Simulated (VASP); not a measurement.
Crystal: TiO2.

```
Ti O
1.0
     4.81270    0.00000    0.00000
     0.00000    4.87188    0.00000
    -0.86289    0.00000    4.96659
Ti O
4 8
Cartesian
  1.1513 0.2573 1.0586
  3.2300 2.6932 1.4247
  2.7985 4.6146 3.9080
  0.7198 2.1787 3.5419
  -0.4276 0.8622 4.2293
  3.9459 3.2981 3.2206
  4.3774 4.0097 0.7373
  0.0039 1.5738 1.7460
  1.7406 3.6911 2.3183
  2.6406 1.2552 0.1650
  2.2092 1.1808 2.6483
  1.3092 3.6167 4.8016
```

Program: VASP 6.6.1. Alike in all runs: task single point; no spin polarisation; cell as given; k mesh 6 × 6 × 6.

Task: Order these runs on this cell by their pressure, lowest first.
A. level LDA+U; potentials or basis VASP PAW LDA potentials, release 64 (Ti_sv, O); U Ti d U = 5.0 eV; cutoff (eV) 600; smearing fermi-dirac 0.05 eV
B. level LDA+U; potentials or basis VASP PAW LDA potentials, release 64 (Ti_sv, O); U Ti d U = 2.0 eV; cutoff (eV) 600; smearing fermi-dirac 0.05 eV
C. level r2SCAN; potentials or basis VASP PAW PBE potentials, release 64 (Ti_sv, O); cutoff (eV) 660; smearing gaussian 0.01 eV

Result: B (-5.2 GPa), C (-0.3 GPa), A (1.7 GPa).

Caveats: the PAW data sets were made with another functional, which shifts forces and pressure a little (at least some runs); the cell stands under tension (at least some runs).

Wall times with 12 atoms in the input: LDA+U single point (2 runs), 2 to 3.9 min each; r2SCAN single point, 23 min. They ran on 4 MPI ranks of various AMD EPYC and Intel Xeon processors. Launch command: `mpirun -np 4 vasp_std > vasp.out`. The times give a sense of scale, and aren't a controlled comparison. The hosts were shared with other jobs, which can slow a run.
